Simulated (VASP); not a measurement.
Here is a VASP 6.6.1 calculation.

File INCAR:

```
  ALGO = Normal
  EDIFF = 1E-6
  ENCUT = 600
  GGA = PE
  GGA_COMPAT = False
  ISIF = 2
  ISMEAR = 1
  LASPH = True
  LCHARG = False
  LREAL = False
  LWAVE = False
  NBANDS = 16
  NELM = 120
  PREC = Accurate
  SIGMA = 0.01
```

The input KPOINTS:

```
k-points
0
Gamma
  15 15 8
```

File POSCAR:

```
Co
1.0
    2.4583936733      0.0000000000      0.0000000000
   -1.2291968366      2.1290313736      0.0000000000
    0.0000000000      0.0000000000      3.9606917934
Co
2
Direct
    0.3333333333      0.6666666667      0.2500000000
    0.6666666667      0.3333333333      0.7500000000
```

Potentials or basis: VASP PAW PBE potentials, release 64 (Co).

Launch:

```console
$ cat potpaw_PBE.64/Co/POTCAR > POTCAR
$ mpirun -np 1 vasp_std > vasp.out
```

(1) Estimate the pressure.

(2) Estimate the band gap on the k mesh.

Results:

(1) -2.0 GPa.

(2) zero (band 9 reaches 11.21 eV, above the bottom of band 10 at 9.66 eV).

Caveat: the run has no spin polarisation.

Cost: the PBE single point behind this (2 atoms in its input) took 31 s of wall time on one MPI rank of AMD EPYC 9R45 (Zen 5). The host was shared, so the time is rough.
